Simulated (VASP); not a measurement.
Write the native input for VASP 6.6.1 that does the following.

| Item | Value |
| --- | --- |
| Task | single point |
| Functional | PBE |
| Potentials or basis | VASP PAW PBE potentials, release 64 (In_d, P) |
| Cutoff | 400 eV |
| k mesh | 3 × 3 × 1 |
| Occupations | gaussian, width 0.1 eV |
| Spin | no spin polarisation |
| Dipole correction | yes |
| Further INCAR settings | ALGO = Normal; EDIFF = 1e-06; NBANDS = 126; NELMDL = -8 |

The structure of InP lies in POSCAR:

```
InP
1.0
    7.8351968580      0.0000000000      0.0000000000
    0.0000000000      7.8351968580      0.0000000000
    0.0000000000      0.0000000000     21.5403208302
In P
12 12
Direct
    0.2500000000      0.2500000000      0.3713965109
    0.2500000000      0.7500000000      0.3713965109
    0.7500000000      0.2500000000      0.3713965109
    0.7500000000      0.7500000000      0.3713965109
    0.5000000000      0.5000000000      0.5000479797
    0.5000000000      0.0000000000      0.5000479797
    0.0000000000      0.5000000000      0.5000479797
    0.0000000000      0.0000000000      0.5000479797
    0.7500000000      0.7500000000      0.6240786127
    0.7500000000      0.2500000000      0.6240786127
    0.2500000000      0.7500000000      0.6240786127
    0.2500000000      0.2500000000      0.6240786127
    0.5000000000      0.5000000000      0.3713965109
    0.5000000000      0.0000000000      0.3713965109
    0.0000000000      0.5000000000      0.3713965109
    0.0000000000      0.0000000000      0.3713965109
    0.7500000000      0.7500000000      0.4982968709
    0.7500000000      0.2500000000      0.4982968709
    0.2500000000      0.7500000000      0.4982968709
    0.2500000000      0.2500000000      0.4982968709
    0.0000000000      0.0000000000      0.6292266445
    0.0000000000      0.5000000000      0.6292266445
    0.5000000000      0.0000000000      0.6292266445
    0.5000000000      0.5000000000      0.6292266445
```

These files were run (other wordings do the same):

INCAR

```
SYSTEM = InP
PREC = Accurate
ENCUT = 400
EDIFF = 1E-6
ISMEAR = 0
SIGMA = 0.1
LREAL = .FALSE.
LASPH = .TRUE.
NELM = 120
ALGO = Normal
ISIF = 2
LWAVE = .FALSE.
LCHARG = .FALSE.
LDIPOL = .TRUE.
IDIPOL = 3
DIPOL = 0.5 0.5 0.499
GGA = PE
NBANDS = 126
GGA_COMPAT = .FALSE.
NELMDL = -8
```

KPOINTS

```
Automatic mesh
0
G
  3 3 1
  0 0 0
```

Potentials or basis: VASP PAW PBE potentials, release 64 (In_d, P).

Command:

```console
$ cat potpaw_PBE.64/In_d/POTCAR potpaw_PBE.64/P/POTCAR > POTCAR
$ mpirun -np 1 vasp_std > vasp.out
```

It gave:

```
Largest force          : 0.163 eV/Å
Band gap on the k mesh : zero (bands 108 and 109 overlap by 0.33 eV)
```

Caveat: spin-orbit coupling is left out, which moves the levels of the heavy elements.

Wall time 35 min on 1 thread of Oxide Virtual Turin-like Processor (shared host), peak memory 0.88 GiB.
